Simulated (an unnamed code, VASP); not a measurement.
## HfWS5 in VASP and in the unnamed code

```
Hf W S
1.0
     4.30789    0.00000    0.00000
     0.00000    4.30789    0.00000
     0.00000    0.00000    7.59599
Hf W S
1 1 5
Direct
  0.50000 0.50000 0.00000
  0.00000 0.00000 0.50000
  0.00000 0.50000 0.29907
  0.00000 0.50000 0.70093
  0.50000 0.00000 0.29907
  0.50000 0.00000 0.70093
  0.00000 0.00000 0.00000
```

Change from the starting cell: species swapped into the InPPd5 type (P4/mmm, No. 123).

Alike in both runs: task relaxation of cell and atoms; functional PBE; k mesh 4 × 4 × 2; occupations gaussian, width 0.1 eV; no spin polarisation.

|  | VASP | unnamed code |
| --- | --- | --- |
| version | VASP 6.6.1 | unnamed code |
| potentials or method | VASP PAW PBE potentials, release 64 (Hf_pv, W_sv, S), cutoff 600 eV | scalar-relativistic, plane waves, PAW |
| valence electrons in the cell | 54 | 70 |

```tsv
	VASP	unnamed code	unnamed code less VASP
gap on the k mesh at the Fermi level, each at its own relaxed structure (eV)	none	none	-
relaxed volume (Å³/atom)	16.58	16.60	+0.024
relaxed length of the cell vector where the two differ most in proportion (Å)	4.334	4.339	+0.0051
```

A gap of «none» marks a metal or a gap that the smearing closes. VASP's potentials hold 54 valence electrons a cell and the unnamed code's 70, so a difference there can come from the potentials and not from the codes.

The k mesh is coarse, so the values compare programs but aren't converged. Neither program's run includes spin-orbit coupling. Noted on VASP's run: the volume moved by over 15 %.

Run times:

- unnamed code: 31 s of wall time on 1 thread of an Intel Xeon 6975P-C (Granite Rapids), started by `dft run input.yaml --threads 1 --pin off --max-ram 2048MiB --backend cpu --events-out ev --progress --plain --runs-dir out`.

Each time is that of a single run on a host shared with other jobs, which can slow it. The unnamed code's time covers its whole relaxation, of 8 steps. The unnamed code was a development build. These times show the scale of the cost.
